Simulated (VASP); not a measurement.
# Fe (Fd-3m) in VASP: notebook, part 2 of 2

VASP 6.6.1. The steps go on from the part before.

**4. Single point, RPBE (14.26 Å³/atom)**

This run uses another cell than the first one, of 14.26 Å³/atom.

INCAR

```
PREC = Accurate ; ENCUT = 690
EDIFF = 1E-6 ; ISMEAR = -1
SIGMA = 0.1 ; LREAL = False
LASPH = True ; NELM = 120
ALGO = Normal ; ISIF = 2
LWAVE = False ; LCHARG = False
GGA = RP ; NBANDS = 23
GGA_COMPAT = False
```

KPOINTS

```
regular mesh
0
Gamma
  12 12 12
```

POSCAR

```
Fe
1.0
    0.0000000000      2.4251117040      2.4251117040
    2.4251117040      0.0000000000      2.4251117040
    2.4251117040      2.4251117040      0.0000000000
Fe
2
Direct
    0.1250000000      0.1250000000      0.1250000000
    0.8750000000      0.8750000000      0.8750000000
```

Potentials or basis: VASP PAW PBE potentials, release 64 (Fe_sv).

Run with:

```console
cat potpaw_PBE.64/Fe_sv/POTCAR > POTCAR
mpirun -np 1 vasp_std > vasp.out
```

OUTCAR:

```text
PREC = Accurate
   ENCUT = 690
   EDIFF = 1E-6
   ISMEAR = -1
   LREAL = False
   LASPH = True
   NELM = 120
   ISIF = 2
   GGA = RP

 ion  position               nearest neighbor table
   1  0.125  0.125  0.125-   2 2.10   2 2.10   2 2.10   2 2.10
   2  0.875  0.875  0.875-   1 2.10   1 2.10   1 2.10   1 2.10

  LATTYP: Found a face centered cubic cell.
 ALAT       =     4.8502234080

  Lattice vectors:

 A1 = (   0.0000000000,   2.4251117040,   2.4251117040)
 A2 = (   2.4251117040,   0.0000000000,   2.4251117040)
 A3 = (   2.4251117040,   2.4251117040,   0.0000000000)

Analysis of symmetry for initial positions (statically):
=====================================================================
 Subroutine PRICEL returns:
 Original cell was already a primitive cell.

 Routine SETGRP: Setting up the symmetry group for a
 face centered cubic supercell.

 Subroutine GETGRP returns: Found 48 space group operations
 (whereof 12 operations were pure point group operations)
 out of a pool of 48 trial point group operations.

The static configuration has the point symmetry D_3d.
 The point group associated with its full space group is O_h .

Analysis of symmetry for dynamics (positions and initial velocities):
=====================================================================
 Subroutine PRICEL returns:
 Original cell was already a primitive cell.

 Routine SETGRP: Setting up the symmetry group for a
 face centered cubic supercell.

 Subroutine GETGRP returns: Found 48 space group operations
 (whereof 12 operations were pure point group operations)
 out of a pool of 48 trial point group operations.

The dynamic configuration has the point symmetry D_3d.
 The point group associated with its full space group is O_h .

 Subroutine INISYM returns: Found 48 space group operations
 (whereof 12 operations are pure point group operations),
 and found     1 'primitive' translations

----------------------------------------------------------------------------------------

                                     Primitive cell

  volume of cell :      28.5250

  direct lattice vectors                    reciprocal lattice vectors
     0.000000000  2.425111704  2.425111704    -0.206176070  0.206176070  0.206176070
     2.425111704  0.000000000  2.425111704     0.206176070 -0.206176070  0.206176070
     2.425111704  2.425111704  0.000000000     0.206176070  0.206176070 -0.206176070

  length of vectors
     3.429625862  3.429625862  3.429625862     0.357107428  0.357107428  0.357107428

  position of ions in fractional coordinates (direct lattice)
     0.125000000  0.125000000  0.125000000
     0.875000000  0.875000000  0.875000000

  ion indices of the primitive-cell ions
   primitive index   ion index
                 1           1
                 2           2

----------------------------------------------------------------------------------------

 KPOINTS: regular mesh

Automatic generation of k-mesh.
 Grid dimensions read from file:
 generate k-points for:   12   12   12

 Generating k-lattice:

  Cartesian coordinates                     Fractional coordinates (reciprocal lattice)
    -0.017181339  0.017181339  0.017181339     0.083333333  0.000000000  0.000000000
     0.017181339 -0.017181339  0.017181339     0.000000000  0.083333333  0.000000000
     0.017181339  0.017181339 -0.017181339     0.000000000  0.000000000  0.083333333

  Length of vectors
     0.029758952  0.029758952  0.029758952

  Shift w.r.t. Gamma in fractional coordinates (k-lattice)
     0.000000000  0.000000000  0.000000000

 Subroutine IBZKPT returns following result:
 ===========================================

 Found     72 irreducible k-points:

 Following reciprocal coordinates:
            Coordinates               Weight
  0.000000  0.000000  0.000000      1.000000
  0.083333  0.000000  0.000000      8.000000
  0.166667  0.000000  0.000000      8.000000
  0.250000  0.000000  0.000000      8.000000
  0.333333  0.000000  0.000000      8.000000
  0.416667  0.000000  0.000000      8.000000
[... 16 lines left out ...]
  0.500000  0.166667  0.000000     24.000000
 -0.416667  0.166667  0.000000     24.000000
 [... further k-points ...]
   k-points           NKPTS =     72   k-points in BZ     NKDIM =     72   number of bands    NBANDS=     23
   number of dos      NEDOS =    301   number of ions     NIONS =      2
   total plane-waves  NPLWV =  27000
   dimension x,y,z NGX =    30 NGY =   30 NGZ =   30
   dimension x,y,z NGXF=    60 NGYF=   60 NGZF=   60
   ions per type =               2
   NGX,Y,Z   is equivalent  to a cutoff of  14.54, 14.54, 14.54 a.u.
   NGXF,Y,Z  is equivalent  to a cutoff of  29.08, 29.08, 29.08 a.u.
 SYSTEM =  unknown system
   PREC   = accura    normal or accurate (medium, high low for compatibility)
   ISTART =      0    job   : 0-new  1-cont  2-samecut
   ICHARG =      2    charge: 1-file 2-atom 10-const
   ISPIN  =      1    spin polarized calculation?
   LNONCOLLINEAR =      F non collinear calculations
   LSORBIT =      F    spin-orbit coupling
   LASPH  =      T    aspherical Exc in radial PAW
   ENCUT  =  690.0 eV  50.71 Ry    7.12 a.u.   7.35  7.35  7.35*2*pi/ulx,y,z
   NELM   =    120;   NELMIN=  2; NELMDL= -5     # of ELM steps
   EDIFF  = 0.1E-05   stopping-criterion for ELM
   LREAL  =      F    real-space projection
   EDIFFG = 0.1E-04   stopping-criterion for IOM
   NSW    =      0    number of steps for IOM
   IBRION =     -1    ionic relax: 0-MD 1-quasi-New 2-CG
   NFREE  =      0    steps in history (QN), initial steepest desc. (CG)
   ISIF   =      2    stress and relaxation
   ISYM   =      2    0-nonsym 1-usesym 2-fastsym
   POTIM  = 0.5000    time-step for ionic-motion
   TEBEG  =    0.0;   TEEND  =   0.0 temperature during run
   PSTRESS=    0.0 pullay stress
   NELECT =      32.0000    total number of electrons
   NUPDOWN=      -1.0000    fix difference up-down
   EMIN   =  10.00;   EMAX   =-10.00  energy-range for DOS
   EFERMI =   0.00;   METHOD = LEGACY
   ISMEAR =    -1;   SIGMA  =   0.10  broadening in eV -4-tet -1-fermi 0-gaus
   EFERMI_NEDOS =   21; number of points for ismear=-14 and -15
   IALGO  =     38    algorithm
   IMIX   =      4    mixing-type and parameters
     AMIX     =   0.40;   BMIX     =  1.00
     AMIX_MAG =   1.60;   BMIX_MAG =  1.00
  volume/ion in A,a.u.               =      14.26        96.25
  Fermi-wavevector in a.u.,A,eV,Ry     =   1.701047  3.214513 39.369304  2.893562
  Thomas-Fermi vector in A             =   2.781071
   LORBIT       =      0    0 simple, 1 ext, 2 COOP (PROOUT), +10 PAW based schemes
   GGA     = RP    functional components
   LHFCALC =     F    Hartree Fock is set to
   AEXX    =    0.0000 exact exchange contribution
   IVDW    =     0    specifies the selected vdW correction
   LEPSILON=     F    determine dielectric tensor
   LRPA    =     F    only Hartree local field effects (RPA)
 non-spin polarized calculation
  energy-cutoff  :      690.00
  volume of cell :       28.52
 maximum number of plane-waves:      1211
 NGX is ok and might be reduce to    30
   NGX = 15   NGY = 15   NGZ = 15

 number of electron      31.9999992 magnetization

 Free energy of the ion-electron system (eV)
  ---------------------------------------------------
  ext. energy  EPLUGINS =         0.00000000
  ---------------------------------------------------
  free energy    TOTEN  =       -13.11149272 eV

  energy without entropy =      -13.02877035  energy(sigma->0) =      -13.07013153

 E-fermi :   8.8608     XC(G=0): -11.9237

 val. band max:        8.8586988001   @ k =   0.4167   0.1667   0.0000
 cond. band min:       8.8825546920   @ k =   0.5000   0.1667   0.0000
 fundamental gap:      0.0238558919
 Fermi energy:         8.8607686263

 k-point     1 :       0.0000    0.0000    0.0000
  band No.  band energies     occupation
      1     -78.4257      2.00000
      2     -78.0124      2.00000
      3     -44.5519      2.00000
      4     -44.5519      2.00000
      5     -44.5519      2.00000
      6     -43.9371      2.00000
[... 15 lines left out ...]
     22      23.2224      0.00000
     23      23.4748      0.00000
[... 575 lines left out ...]
      1     -78.3064      2.00000
      2     -78.1335      2.00000
      3     -44.6743      2.00000
      4     -44.6345      2.00000
      5     -44.4601      2.00000
      6     -44.0351      2.00000
[... 15 lines left out ...]
     22      18.3265      0.00000
     23      20.9268      0.00000

 [... further k-points ...]

------------------------ aborting loop because EDIFF is reached ----------------------------------------

  FORCE on cell =-STRESS in cart. coord.  units (eV):
  Direction    XX          YY          ZZ          XY          YZ          ZX
  --------------------------------------------------------------------------------------
  -------------------------------------------------------------------------------------
  Total        0.9209355      0.9209355      0.9209355      0.0000000     -0.0000000      0.0000000
  in kB       51.7266741     51.7266741     51.7266741      0.0000000     -0.0000000      0.0000000
  external PRESSURE =      51.7266741 kB  Pullay stress =       0.0000000 kB

 VOLUME and BASIS-vectors are now :
 -----------------------------------------------------------------------------
  energy-cutoff  :      690.00
  volume of cell :       28.52
      direct lattice vectors                 reciprocal lattice vectors
     0.000000000  2.425111704  2.425111704    -0.206176070  0.206176070  0.206176070
     2.425111704  0.000000000  2.425111704     0.206176070 -0.206176070  0.206176070
     2.425111704  2.425111704  0.000000000     0.206176070  0.206176070 -0.206176070

 POSITION                                       TOTAL-FORCE (eV/Angst)
 -----------------------------------------------------------------------------------
      0.60628      0.60628      0.60628        -0.000000      0.000000      0.000000
      4.24395      4.24395      4.24395         0.000000     -0.000000     -0.000000
 -----------------------------------------------------------------------------------
    total drift:                               -0.000000      0.000000      0.000000

  FREE ENERGIE OF THE ION-ELECTRON SYSTEM (eV)
  ---------------------------------------------------
  free  energy   TOTEN  =       -13.1114927192 eV

  energy  without entropy=      -13.0287703455  energy(sigma->0) =      -13.07013153
```

OSZICAR:

```text
N       E                     dE             d eps       ncg     rms          rms(c)
DAV:   1     0.752088905478E+03    0.75209E+03   -0.23322E+04  3312   0.261E+03
DAV:   2     0.426299434653E+02   -0.70946E+03   -0.68690E+03  3319   0.833E+02
DAV:   3    -0.123370414310E+02   -0.54967E+02   -0.52908E+02  3860   0.286E+02
DAV:   4    -0.144652924874E+02   -0.21283E+01   -0.21244E+01  3697   0.764E+01
DAV:   5    -0.145591488577E+02   -0.93856E-01   -0.93851E-01  4016   0.146E+01    0.125E+01
DAV:   6    -0.135233859567E+02    0.10358E+01   -0.12333E+01  3915   0.638E+01    0.636E+00
DAV:   7    -0.131036571659E+02    0.41973E+00   -0.19841E+00  3784   0.290E+01    0.142E+00
DAV:   8    -0.131094847819E+02   -0.58276E-02   -0.43045E-02  3881   0.305E+00    0.798E-01
DAV:   9    -0.131116030762E+02   -0.21183E-02   -0.67334E-03  4664   0.125E+00    0.902E-02
DAV:  10    -0.131115076194E+02    0.95457E-04   -0.40728E-04  4156   0.350E-01    0.297E-02
DAV:  11    -0.131114923666E+02    0.15253E-04   -0.55316E-05  3865   0.149E-01    0.962E-03
DAV:  12    -0.131114927192E+02   -0.35259E-06   -0.46726E-06  3060   0.413E-02
   1 F= -.13111493E+02 E0= -.13070132E+02  d E =-.827224E-01
```

stdout:

```text
POSCAR found type information on POSCAR Fe
 POSCAR found :  1 types and       2 ions
 scaLAPACK will be used
 -----------------------------------------------------------------------------
|                                                                             |
|                                                                             |
|     You enforced a specific xc type in the INCAR file but a different       |
|     I HOPE YOU KNOW WHAT YOU ARE DOING!                                     |
|                                                                             |
 -----------------------------------------------------------------------------

 LDA part: xc-table for (Slater+PW92), standard interpolation
 POSCAR, INCAR and KPOINTS ok, starting setup
 FFT: planning ... GRIDC
 FFT: planning ... GRID_SOFT
 FFT: planning ... GRID
 WAVECAR not read
 entering main loop
```

It took 99 s on 1 thread of Intel Xeon Platinum 8375C at 2.90GHz (Ice Lake), shared host; peak memory 0.2 GiB.

Results:

| Quantity | Value |
| --- | --- |
| Free energy | -13.1115 eV |
| Pressure | 5.2 GPa |
| Band gap on the k mesh | zero (bands 16 and 17 overlap by 0.68 eV) |

Caveat: the cell stands under pressure; the PAW data sets were made with another functional, which shifts forces and pressure a little; the run has no spin polarisation. Spin polarisation is off, so any magnetic state and its effect on volume and gap are missing.

**5. Single point, RPBE (13.67 Å³/atom)**

This run uses another cell than the first one, of 13.67 Å³/atom.

INCAR

```
PREC = Accurate
ENCUT = 690
EDIFF = 1E-6
ISMEAR = -1
SIGMA = 0.1
LREAL = False
LASPH = True
NELM = 120
ALGO = Normal
ISIF = 2
LWAVE = False
LCHARG = True
GGA = RP
LELF = True
LVHAR = True
NBANDS = 23
GGA_COMPAT = False
```

KPOINTS

```
Automatic mesh
0
Gamma
  12 12 12
```

POSCAR

```
Fe
1.0
    0.0000000000      2.3909506508      2.3909506508
    2.3909506508      0.0000000000      2.3909506508
    2.3909506508      2.3909506508      0.0000000000
Fe
2
Direct
    0.1250000000      0.1250000000      0.1250000000
    0.8750000000      0.8750000000      0.8750000000
```

Run with:

```console
cat potpaw_PBE.64/Fe_sv/POTCAR > POTCAR
mpirun -np 1 vasp_std > vasp.out
```

Run time: 27 s. Hardware: 1 thread of Intel Xeon 6975P-C (Granite Rapids), shared host; peak memory 0.19 GiB.

The run converged. Its results:

- Free energy: -13.0377 eV
- Pressure: 13.1 GPa
- Band gap on the k mesh: zero (bands 16 and 17 overlap by 0.72 eV)

Levels at points of the mesh, in eV from the Fermi level:
| k point | band 13 | band 14 | band 15 | band 16 | band 17 | band 18 | band 19 | band 20 |
| --- | --- | --- | --- | --- | --- | --- | --- | --- |
| (0.00, 0.00, 0.00) | -2.62 | -2.62 | -0.42 | -0.42 | -0.42 | 1.35 | 1.35 | 14.78 |
| (0.50, 0.00, 0.00) | -2.65 | -2.65 | -1.18 | 0.19 | 0.19 | 1.08 | 1.08 | 2.68 |
| (0.50, 0.50, 0.00) | -1.41 | -1.41 | -0.80 | -0.80 | 1.30 | 1.30 | 2.89 | 2.89 |

Caveat: the cell stands under pressure; the PAW data sets were made with another functional, which shifts forces and pressure a little; the run has no spin polarisation.

**6. The runs side by side**

```csv
cell,k mesh,gap on the mesh (eV),pressure (GPa)
"a = 3.477 Å, angles 60.0°, 2 atoms",11 × 11 × 11,none,-1.2
"a = 3.332 Å, angles 60.0°, 2 atoms",12 × 12 × 12,none,23.0
"a = 3.430 Å, angles 60.0°, 2 atoms",12 × 12 × 12,none,5.2
"a = 3.381 Å, angles 60.0°, 2 atoms",12 × 12 × 12,none,13.1
```

Alike in all rows: task single point; level RPBE; potentials or basis VASP PAW PBE potentials, release 64 (Fe_sv); no spin polarisation; cutoff (eV) 690; smearing fermi-dirac 0.1 eV.

Caveats: the PAW data sets were made with another functional, which shifts forces and pressure a little; the run has no spin polarisation; the cell stands under pressure (at least some runs).

Absolute energies hang on the potentials; compare differences alone.

The gap in the log of VASP goes by the Fermi energy; the results here count the filled bands.